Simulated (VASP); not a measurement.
Wanted: the native input for a VASP 6.6.1 run.

```yaml
Task: single point
Functional: PBE
Potentials_or_basis: VASP PAW PBE potentials, release 64 (Mg, O)
Cutoff: 520 eV
k_mesh: 2 × 2 × 2
Occupations: fermi-dirac, width 0.05 eV
Spin: no spin polarisation
Dipole_correction: no
Further_INCAR_settings: LREAL = Auto; ALGO = Normal; EDIFF = 1e-07; NBANDS = 46
```

The structure of MgO lies in POSCAR:

```
MgO
1.0
    0.0000000000      4.4041000000      4.4041000000
    4.4041000000      0.0000000000      4.4041000000
    4.4041000000      4.4041000000      0.0000000000
Mg O
8 8
Direct
    0.0164619332     -0.0081742013     -0.0096500988
   -0.0091846234     -0.0033037397      0.5062668877
   -0.0062555346      0.4762721101      0.0287572943
   -0.0166322291      0.5263163870      0.4953452465
    0.5308121977     -0.0251243160      0.0035762131
    0.5292341227      0.0277014600      0.4555300742
    0.4918939170      0.5166435821     -0.0044617515
    0.4693353920      0.4705615222      0.5597057288
    0.2443859131      0.2679321541      0.2513793965
    0.2415476488      0.2356440589      0.7516178107
    0.2788424423      0.7512658659      0.2760268840
    0.2372902523      0.7386866783      0.7772870734
    0.7370745442      0.2803410458      0.2078404214
    0.7184214709      0.2324652029      0.7501646193
    0.7685792784      0.7479621262      0.2483594832
    0.7652868918      0.7747326355      0.6839990009
```

These files were run (other wordings do the same):

INCAR

```
SYSTEM = MgO
  PREC = Accurate
  ENCUT = 520
  EDIFF = 1E-7
  ISMEAR = -1
  SIGMA = 0.05
  LREAL = Auto
  LASPH = .TRUE.
  NELM = 100
  ALGO = Normal
  ISIF = 2
  LWAVE = .FALSE.
  LCHARG = .TRUE.
  GGA = PE
  LELF = .TRUE.
  LVHAR = .TRUE.
  NBANDS = 46
```

KPOINTS

```
Automatic mesh
0
G
  2 2 2
  0 0 0
```

Potentials or basis: VASP PAW PBE potentials, release 64 (Mg, O).

Command:

```console
$ cat potpaw_PBE.64/Mg/POTCAR potpaw_PBE.64/O/POTCAR > POTCAR
$ mpirun -np 1 vasp_std > vasp.out
```

Results of the run:

```
Pressure               : -7.9 GPa
Largest force          : 2.179 eV/Å
Band gap on the k mesh : 3.26 eV
```

Caveat: the k points lie up to 0.62 Å⁻¹ apart; forces of over 1 eV/Å act on the atoms, so gaps and moduli don't describe the material at rest.

Run time: 78 s on 1 thread of AMD EPYC 9R45 96-Core Processor (Zen 5), on a shared host, peak memory 0.29 GiB.
